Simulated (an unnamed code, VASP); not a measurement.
# P: VASP beside the unnamed code

INCAR

```
SYSTEM = P
PREC     = Accurate       ! precision mode
ENCUT    = 520            ! plane-wave cutoff, eV
EDIFF    = 1E-7           ! SCF threshold, eV
ISMEAR   = 0              ! smearing method
SIGMA    = 0.1            ! smearing width, eV
LREAL    = .False.        ! projectors in reciprocal space
LASPH    = .True.         ! aspherical terms in the spheres
NELM     = 80             ! most SCF steps
ALGO     = Normal         ! electronic algorithm
ISIF     = 2              ! what is computed and relaxed
LWAVE    = .False.        ! write WAVECAR
LCHARG   = .True.         ! write CHGCAR
GGA      = PE             ! functional
LELF     = .True.         ! ELF
LVHAR    = .True.       
NBANDS   = 30             ! bands
```

Contents of KPOINTS:

```
Automatic mesh
0
Gamma
  4 4 4
  0 0 0
```

Contents of POSCAR:

```
P
1.0
   -3.3476780500      3.3476780500      3.3476780500
    3.3476780500     -3.3476780500      3.3476780500
    3.3476780500      3.3476780500     -3.3476780500
P
8
Direct
    0.3253069500      0.0000000000      0.0000000000
    0.6746930500      0.6746930500      0.6746930500
    0.0000000000      0.3253069500      0.0000000000
    0.0000000000      0.0000000000      0.3253069500
    0.0000000000      0.6746930500      0.0000000000
    0.3253069500      0.3253069500      0.3253069500
    0.6746930500      0.0000000000      0.0000000000
    0.0000000000      0.0000000000      0.6746930500
```

Input for the unnamed code:

```yaml
crystal:
  lattice:
    - [-3.34767805, 3.34767805, 3.34767805]
    - [3.34767805, -3.34767805, 3.34767805]
    - [3.34767805, 3.34767805, -3.34767805]
  atoms:
    - { symbol: P, position: [0.32530695, 0.0, 0.0] }
    - { symbol: P, position: [0.67469305, 0.67469305, 0.67469305] }
    - { symbol: P, position: [0.0, 0.32530695, 0.0] }
    - { symbol: P, position: [0.0, 0.0, 0.32530695] }
    - { symbol: P, position: [0.0, 0.67469305, 0.0] }
    - { symbol: P, position: [0.32530695, 0.32530695, 0.32530695] }
    - { symbol: P, position: [0.67469305, 0.0, 0.0] }
    - { symbol: P, position: [0.0, 0.0, 0.67469305] }
basis:
  ecutwfc: 420
kpoints:
  mp_grid: { grid: [4, 4, 4] }
hamiltonian:
  xc: pbe
scf:
  occupations: { method: gaussian, width: 0.1 }
  lower_state_search: "off"
output:
  forces: true
  stress: true
  eigenvalues: true
```

Alike in both runs: task single point; functional PBE; k mesh 4 × 4 × 4; occupations gaussian, width 0.1 eV; no spin polarisation.

|  | VASP | unnamed code |
| --- | --- | --- |
| version | VASP 6.6.1 | unnamed code |
| potentials or method | VASP PAW PBE potentials, release 64 (P) | scalar-relativistic, plane waves, PAW |
| plane-wave cutoff (eV) | 520 | 420 |
| valence electrons in the cell | 40 | 40 |

VASP gave:

- gap on the k mesh at the Fermi level (eV): none
- pressure (GPa): 17.9
- rms of the force components (eV/Å): 0.013

Q: Which values does the unnamed code return?

A: gap on the k mesh at the Fermi level (eV): none; pressure (GPa): 18.3; rms of the force components (eV/Å): 0.004.

Atom by atom the forces differ by 0.009 eV/Å (rms over components). A gap of «none» marks a metal or a gap that the smearing closes. The functional is the same, so the differences come from potentials, cutoffs and numerics.

Run times:

|  | VASP | unnamed code |
| --- | --- | --- |
| wall time | not given | 1.8 s |
| run on | 1 core | 1 thread |
| processor | virtual AMD Turin | Intel Xeon Platinum 8375C (Ice Lake) |
| launch command | `mpirun -np 1 vasp_std > vasp.out` | `dft run input.yaml --threads 1 --pin off --max-ram 2048MiB --backend cpu --events-out ev --progress --plain --runs-dir out` |

Each time is that of a single run on a host shared with other jobs, which can slow it. A time includes anything else that the run computed. The unnamed code was a development build. These times show the scale of the cost.
